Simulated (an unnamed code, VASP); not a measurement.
## Na: VASP beside the unnamed code

```
Na
1.0
     3.65530    0.00000    0.00000
     0.00000    3.47576    0.00000
     0.00000    0.00000   11.67896
Na
4
Direct
  0.25000 0.25000 0.88169
  0.25000 0.75000 0.38169
  0.75000 0.25000 0.61831
  0.75000 0.75000 0.11831
```

Alike in both runs: functional PBEsol; k mesh 10 × 12 × 4; occupations gaussian, width 0.1 eV; no spin polarisation.

The unnamed code relaxed the structure, and its values are those at the end. VASP's run is a single point on that final structure, the one shown.

|  | VASP | unnamed code |
| --- | --- | --- |
| version | VASP 6.6.1 | unnamed code |
| potentials or method | VASP PAW PBE potentials, release 64 (Na_pv) | scalar-relativistic, plane waves, PAW |
| plane-wave cutoff (eV) | 520 | 420 |
| valence electrons in the cell | 28 | 36 |

The unnamed code gave:

| Quantity | Value |
| --- | --- |
| gap on the k mesh at the Fermi level (eV) | none |
| pressure (GPa) | 0.0 |

Question: Which values does VASP return?

Answer: gap on the k mesh at the Fermi level (eV): none; pressure (GPa): 0.1.

VASP's potentials were made for PBE, not for PBEsol. A gap of «none» marks a metal or a gap that the smearing closes. The functional is the same, so the differences come from potentials, cutoffs and numerics. VASP's potentials hold 28 valence electrons a cell and the unnamed code's 36, so a difference there can come from the potentials and not from the codes.

Cost of the runs:

|  | VASP | unnamed code |
| --- | --- | --- |
| wall time | not given | 156 s |
| run on | 1 core | 1 thread |
| processor | virtual AMD Turin | Arm Neoverse V2 |
| launch command | `mpirun -np 1 vasp_std > vasp.out` | `dft run input.yaml --threads 1 --pin off --max-ram 2560MiB --backend cpu --events-out ev --progress --plain --runs-dir out` |

Each time is that of a single run on a shared host, so it is rough. The unnamed code's time covers its whole relaxation, of 6 steps. The unnamed code was a development build.
